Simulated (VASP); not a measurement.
# Na16S7F (a cell with a defect) in VASP: electric field gradients with PBE

Aim: the electric field gradients of Na16S7F (a cell with a defect) with PBE.

All numbers are computed with VASP 6.6.1; they aren't measurements. Logs are shortened: lines on timing, memory, paths and dates and some standing lists are left out, and cuts for length are marked.

## 1. The cell of the first run

The cell holds a defect, 24 atoms: a = 9.259 Å, b = 9.259 Å, c = 9.259 Å, α = 60.00°, β = 60.00°, γ = 60.00°.

## 2. Electric field gradients, PBE, collinear spin

File INCAR:

```
SYSTEM = Na16S7F
PREC = Accurate ; ENCUT = 520
EDIFF = 1E-8 ; ISMEAR = -1
SIGMA = 0.01 ; LREAL = Auto
LASPH = .True. ; NELM = 150
ALGO = Normal ; ISIF = 2
LWAVE = .False. ; LCHARG = .False.
ISPIN = 2 ; MAGMOM = 0 0 0 0 0 0 0 0 0 0 0 0 0 0 0 0 1 0 0 0 0 0 0 0
LORBIT = 11 ; GGA = PE
LEFG = .True. ; NBANDS = 102
```

File KPOINTS:

```
Automatic mesh
0
Gamma
  3 3 3
  0 0 0
```

File POSCAR:

```
Na16S7F
1.0
    0.0000000000      6.5470000000      6.5470000000
    6.5470000000      0.0000000000      6.5470000000
    6.5470000000      6.5470000000      0.0000000000
Na F S
16 1 7
Direct
    0.1250000000      0.1250000000      0.1250000000
    0.1250000000      0.1250000000      0.6250000000
    0.1250000000      0.6250000000      0.1250000000
    0.1250000000      0.6250000000      0.6250000000
    0.6250000000      0.1250000000      0.1250000000
    0.6250000000      0.1250000000      0.6250000000
    0.6250000000      0.6250000000      0.1250000000
    0.6250000000      0.6250000000      0.6250000000
    0.3750000000      0.3750000000      0.3750000000
    0.3750000000      0.3750000000      0.8750000000
    0.3750000000      0.8750000000      0.3750000000
    0.3750000000      0.8750000000      0.8750000000
    0.8750000000      0.3750000000      0.3750000000
    0.8750000000      0.3750000000      0.8750000000
    0.8750000000      0.8750000000      0.3750000000
    0.8750000000      0.8750000000      0.8750000000
    0.0000000000      0.0000000000      0.0000000000
    0.0000000000      0.0000000000      0.5000000000
    0.0000000000      0.5000000000      0.0000000000
    0.0000000000      0.5000000000      0.5000000000
    0.5000000000      0.0000000000      0.0000000000
    0.5000000000      0.0000000000      0.5000000000
    0.5000000000      0.5000000000      0.0000000000
    0.5000000000      0.5000000000      0.5000000000
```

Potentials or basis: VASP PAW PBE potentials, release 64 (Na_pv, F, S).

Run with:

```console
cat potpaw_PBE.64/Na_pv/POTCAR potpaw_PBE.64/F/POTCAR potpaw_PBE.64/S/POTCAR > POTCAR
mpirun -np 1 vasp_std > vasp.out
```

OUTCAR:

```text
SYSTEM = Na16S7F
   PREC = Accurate
   ENCUT = 520
   EDIFF = 1E-8
   ISMEAR = -1
   LREAL = Auto
   LASPH = .True.
   NELM = 150
   ISIF = 2
   ISPIN = 2
   LORBIT = 11
   GGA = PE

 ion  position               nearest neighbor table
   1  0.125  0.125  0.125-
   2  0.125  0.125  0.625-
   3  0.125  0.625  0.125-
   4  0.125  0.625  0.625-
   5  0.625  0.125  0.125-
   6  0.625  0.125  0.625-
[... 16 lines left out ...]
  23  0.500  0.500  0.000-
  24  0.500  0.500  0.500-

  LATTYP: Found a face centered cubic cell.
 ALAT       =    13.0940000000

  Lattice vectors:

 A1 = (   0.0000000000,   6.5470000000,   6.5470000000)
 A2 = (   6.5470000000,   0.0000000000,   6.5470000000)
 A3 = (   6.5470000000,   6.5470000000,   0.0000000000)

Analysis of symmetry for initial positions (statically):
=====================================================================
 Subroutine PRICEL returns:
 Original cell was already a primitive cell.

 Routine SETGRP: Setting up the symmetry group for a
 face centered cubic supercell.

 Subroutine GETGRP returns: Found 48 space group operations
 (whereof 48 operations were pure point group operations)
 out of a pool of 48 trial point group operations.

The static configuration has the point symmetry O_h .

Analysis of symmetry for dynamics (positions and initial velocities):
=====================================================================
 Subroutine PRICEL returns:
 Original cell was already a primitive cell.

 Routine SETGRP: Setting up the symmetry group for a
 face centered cubic supercell.

 Subroutine GETGRP returns: Found 48 space group operations
 (whereof 48 operations were pure point group operations)
 out of a pool of 48 trial point group operations.

The dynamic configuration has the point symmetry O_h .

Analysis of structural, dynamic, and magnetic symmetry:
=====================================================================
 Subroutine PRICEL returns:
 Original cell was already a primitive cell.

 Routine SETGRP: Setting up the symmetry group for a
 face centered cubic supercell.

 Subroutine GETGRP returns: Found 48 space group operations
 (whereof 48 operations were pure point group operations)
 out of a pool of 48 trial point group operations.

The overall configuration has the point symmetry O_h .

 Subroutine INISYM returns: Found 48 space group operations
 (whereof 48 operations are pure point group operations),
 and found     1 'primitive' translations

----------------------------------------------------------------------------------------

                                     Primitive cell

  volume of cell :     561.2509

  direct lattice vectors                    reciprocal lattice vectors
     0.000000000  6.547000000  6.547000000    -0.076370857  0.076370857  0.076370857
     6.547000000  0.000000000  6.547000000     0.076370857 -0.076370857  0.076370857
     6.547000000  6.547000000  0.000000000     0.076370857  0.076370857 -0.076370857

  length of vectors
     9.258856193  9.258856193  9.258856193     0.132278204  0.132278204  0.132278204

  position of ions in fractional coordinates (direct lattice)
     0.125000000  0.125000000  0.125000000
     0.125000000  0.125000000  0.625000000
     0.125000000  0.625000000  0.125000000
     0.125000000  0.625000000  0.625000000
     0.625000000  0.125000000  0.125000000
     0.625000000  0.125000000  0.625000000
[... 16 lines left out ...]
     0.500000000  0.500000000  0.000000000
     0.500000000  0.500000000  0.500000000

  ion indices of the primitive-cell ions
   primitive index   ion index
                 1           1
                 2           2
                 3           3
                 4           4
                 5           5
                 6           6
[... 16 lines left out ...]
                23          23
                24          24

----------------------------------------------------------------------------------------

 KPOINTS: Automatic mesh

Automatic generation of k-mesh.
 Grid dimensions read from file:
 generate k-points for:    3    3    3

 Generating k-lattice:

  Cartesian coordinates                     Fractional coordinates (reciprocal lattice)
[... 59 lines left out ...]
     AMIX_MAG =   1.60;   BMIX_MAG =  1.00
  volume/ion in A,a.u.               =      23.39       157.81
  Fermi-wavevector in a.u.,A,eV,Ry     =   1.079687  2.040312 15.860632  1.165724
  Thomas-Fermi vector in A             =   2.215658
   LORBIT       =     11    0 simple, 1 ext, 2 COOP (PROOUT), +10 PAW based schemes
   GGA     = PE    functional components
   LHFCALC =     F    Hartree Fock is set to
   AEXX    =    0.0000 exact exchange contribution
   IVDW    =     0    specifies the selected vdW correction
   LEPSILON=     F    determine dielectric tensor
   LRPA    =     F    only Hartree local field effects (RPA)
 spin polarized calculation
  energy-cutoff  :      520.00
  volume of cell :      561.25
 maximum number of plane-waves:     15142
 NGX is ok and might be reduce to    70
   NGX = 35   NGY = 35   NGZ = 35

 number of electron     160.9999867 magnetization       0.0953865

 Free energy of the ion-electron system (eV)
  ---------------------------------------------------
  ext. energy  EPLUGINS =         0.00000000
  ---------------------------------------------------
  free energy    TOTEN  =       -78.16981042 eV

  energy without entropy =      -78.16793584  energy(sigma->0) =      -78.16887313

 E-fermi :   2.7956     XC(G=0):  -7.7558

 val. band max:        2.7941857741   @ k =   0.3333   0.3333   0.0000
 cond. band min:       3.2345478087   @ k =  -0.3333   0.3333   0.0000
 fundamental gap:      0.4403620346
 Fermi energy:         2.7956026889

 spin component 1

 k-point     1 :       0.0000    0.0000    0.0000
  band No.  band energies     occupation
      1     -22.5445      1.00000
      2     -22.5183      1.00000
      3     -22.5183      1.00000
      4     -22.5183      1.00000
      5     -22.5059      1.00000
      6     -22.5059      1.00000
[... 369 lines left out ...]
     91       6.2443      0.00000
     92       6.2814      0.00000
 Fermi energy:         2.7956026889

 spin component 2

 k-point     1 :       0.0000    0.0000    0.0000
  band No.  band energies     occupation
      1     -22.5429      1.00000
      2     -22.5168      1.00000
      3     -22.5168      1.00000
      4     -22.5168      1.00000
      5     -22.5045      1.00000
      6     -22.5045      1.00000
[... 369 lines left out ...]
     91       6.2508      0.00000
     92       6.2914      0.00000
 [bands above 92 left out]

------------------------ aborting loop because EDIFF is reached ----------------------------------------

  FORCE on cell =-STRESS in cart. coord.  units (eV):
  Direction    XX          YY          ZZ          XY          YZ          ZX
  --------------------------------------------------------------------------------------
  -------------------------------------------------------------------------------------
  Total        0.6933003      0.6933003      0.6933003      0.0000000     -0.0000000      0.0000000
  in kB        1.9791328      1.9791328      1.9791328      0.0000000     -0.0000000      0.0000000
  external PRESSURE =       1.9791328 kB  Pullay stress =       0.0000000 kB

 VOLUME and BASIS-vectors are now :
 -----------------------------------------------------------------------------
  energy-cutoff  :      520.00
  volume of cell :      561.25
      direct lattice vectors                 reciprocal lattice vectors
     0.000000000  6.547000000  6.547000000    -0.076370857  0.076370857  0.076370857
     6.547000000  0.000000000  6.547000000     0.076370857 -0.076370857  0.076370857
     6.547000000  6.547000000  0.000000000     0.076370857  0.076370857 -0.076370857

 POSITION                                       TOTAL-FORCE (eV/Angst)
 -----------------------------------------------------------------------------------
      1.63675      1.63675      1.63675        -0.014088     -0.014088     -0.014088
      4.91025      4.91025      1.63675         0.014088      0.014088     -0.014088
      4.91025      1.63675      4.91025         0.014088     -0.014088      0.014088
      8.18375      4.91025      4.91025        -0.029982      0.029982      0.029982
      1.63675      4.91025      4.91025        -0.014088      0.014088      0.014088
      4.91025      8.18375      4.91025         0.029982     -0.029982      0.029982
[... 16 lines left out ...]
      3.27350      3.27350      6.54700        -0.000000      0.000000     -0.000000
      6.54700      6.54700      6.54700         0.000000      0.000000     -0.000000
 -----------------------------------------------------------------------------------
    total drift:                                0.000000      0.000000      0.000000

  FREE ENERGIE OF THE ION-ELECTRON SYSTEM (eV)
  ---------------------------------------------------
  free  energy   TOTEN  =       -78.1698104205 eV

  energy  without entropy=      -78.1679358361  energy(sigma->0) =      -78.16887313

 Electric field gradients (V/A^2)
---------------------------------------------------------------------
 ion       V_xx      V_yy      V_zz      V_xy      V_xz      V_yz
---------------------------------------------------------------------
   1       0.000     0.000    -0.000     4.524     4.524     4.524
   2      -0.000    -0.000     0.000     4.524    -4.530    -4.530
   3      -0.000     0.000    -0.000    -4.530     4.524    -4.530
   4      -0.000     0.000     0.000     0.117     0.117    -0.123
   5       0.000    -0.000    -0.000    -4.530    -4.530     4.524
   6       0.000    -0.000     0.000     0.117    -0.123     0.117
[... 16 lines left out ...]
  23       3.474     3.474    -6.948   -11.728    -0.001    -0.001
  24       0.000     0.000    -0.000    -0.001    -0.001    -0.001
---------------------------------------------------------------------

 Electric field gradients after diagonalization (V/A^2)
 (convention: |V_zz| > |V_xx| > |V_yy|)
----------------------------------------------------------------------
 ion       V_xx      V_yy      V_zz     asymmetry (V_yy - V_xx)/ V_zz
----------------------------------------------------------------------
   1      -4.524    -4.524     9.048       0.000
   2      -4.532    -4.524     9.056       0.001
   3      -4.532    -4.524     9.056       0.001
   4       0.123     0.115    -0.238       0.033
   5      -4.532    -4.524     9.056       0.001
   6       0.123     0.115    -0.238       0.033
[... 16 lines left out ...]
  23      -8.255    -6.948    15.202       0.086
  24       0.001     0.001    -0.001       0.000
----------------------------------------------------------------------

           NMR quadrupolar parameters

 Cq : quadrupolar parameter    Cq=e*Q*V_zz/h
 eta: asymmetry parameters     (V_yy - V_xx)/ V_zz
 Q  : nuclear electric quadrupole moment in mb (millibarn)
----------------------------------------------------------------------
 ion       Cq(MHz)       eta       Q (mb)
----------------------------------------------------------------------
   1       0.022       0.000       1.000
   2       0.022       0.001       1.000
   3       0.022       0.001       1.000
   4      -0.001       0.033       1.000
   5       0.022       0.001       1.000
   6      -0.001       0.033       1.000
[... 16 lines left out ...]
  23       0.037       0.086       1.000
  24      -0.000       0.000       1.000
----------------------------------------------------------------------

 total charge

# of ion       s       p       d       tot
------------------------------------------
    1        0.071   5.980   0.000   6.051
    2        0.071   5.980   0.000   6.051
    3        0.071   5.980   0.000   6.051
    4        0.068   5.987   0.000   6.055
    5        0.071   5.980   0.000   6.051
    6        0.068   5.987   0.000   6.055
[... 16 lines left out ...]
   23        1.319   2.420   0.000   3.739
   24        1.315   2.426   0.000   3.741
--------------------------------------------------
tot         12.078 116.964   0.000 129.042

 magnetization (x)

# of ion       s       p       d       tot
------------------------------------------
    1        0.001   0.000   0.000   0.001
    2        0.001   0.000   0.000   0.001
    3        0.001   0.000   0.000   0.001
    4        0.000   0.000   0.000   0.000
    5        0.001   0.000   0.000   0.001
    6        0.000   0.000   0.000   0.000
[... 16 lines left out ...]
   23        0.001   0.001   0.000   0.001
   24        0.000   0.001   0.000   0.001
--------------------------------------------------
tot          0.015   0.007   0.000   0.023
```

Wall time 23 min (1 thread of Intel Xeon Platinum 8488C (Sapphire Rapids), shared host); peak memory 1.1 GiB.

What came out:

```yaml
Free_energy: -78.1698 eV
Pressure: 0.2 GPa
Largest_force: 0.052 eV/Å
Net_moment: 0.10 μB per cell
Largest_electric_field_gradient_by_atom: Na +9.0, +9.1, -0.2 (each value once); F +0.0; S +15.2, +0.0 (each value once) V/Å²
Valence_electrons_inside_the_program's_atomic_spheres: Na 6.05; F 6.02; S 3.74
```

Forces on the atoms (eV/Å):
```
Na  -0.014 -0.014 -0.014
Na   0.014  0.014 -0.014
Na   0.014 -0.014  0.014
Na  -0.030  0.030  0.030
Na  -0.014  0.014  0.014
Na   0.030 -0.030  0.030
Na   0.030  0.030 -0.030
Na  -0.030 -0.030 -0.030
Na   0.030  0.030  0.030
Na  -0.030 -0.030  0.030
Na  -0.030  0.030 -0.030
Na   0.014 -0.014 -0.014
Na   0.030 -0.030 -0.030
Na  -0.014  0.014 -0.014
Na  -0.014 -0.014  0.014
Na   0.014  0.014  0.014
F    0.000  0.000  0.000
S    0.000  0.000  0.000
S    0.000  0.000  0.000
S    0.000  0.000  0.000
S    0.000  0.000  0.000
S    0.000  0.000  0.000
S    0.000  0.000  0.000
S    0.000  0.000  0.000
```

Electric field gradients, principal values (V/Å²):
```
 atom   least  middle  greatest (by size)
 1 Na  -4.524  -4.524               9.048
 2 Na  -4.524  -4.532               9.056
 3 Na  -4.524  -4.532               9.056
 4 Na   0.115   0.123              -0.238
 5 Na  -4.524  -4.532               9.056
 6 Na   0.115   0.123              -0.238
 7 Na   0.115   0.123              -0.238
 8 Na   0.123   0.123              -0.246
 9 Na   0.123   0.123              -0.246
10 Na   0.115   0.123              -0.238
11 Na   0.115   0.123              -0.238
12 Na  -4.524  -4.532               9.056
13 Na   0.115   0.123              -0.238
14 Na  -4.524  -4.532               9.056
15 Na  -4.524  -4.532               9.056
16 Na  -4.524  -4.524               9.048
 17 F  -0.005  -0.005               0.009
 18 S  -6.948  -8.254              15.202
 19 S  -6.948  -8.254              15.202
 20 S  -6.948  -8.255              15.202
 21 S  -6.948  -8.254              15.202
 22 S  -6.948  -8.255              15.202
 23 S  -6.948  -8.255              15.202
 24 S  -0.001   0.001               0.001
```

Caveat: without QUAD_EFG the Cq values of the log hold for a quadrupole moment of 1 mb, not for the nuclei.
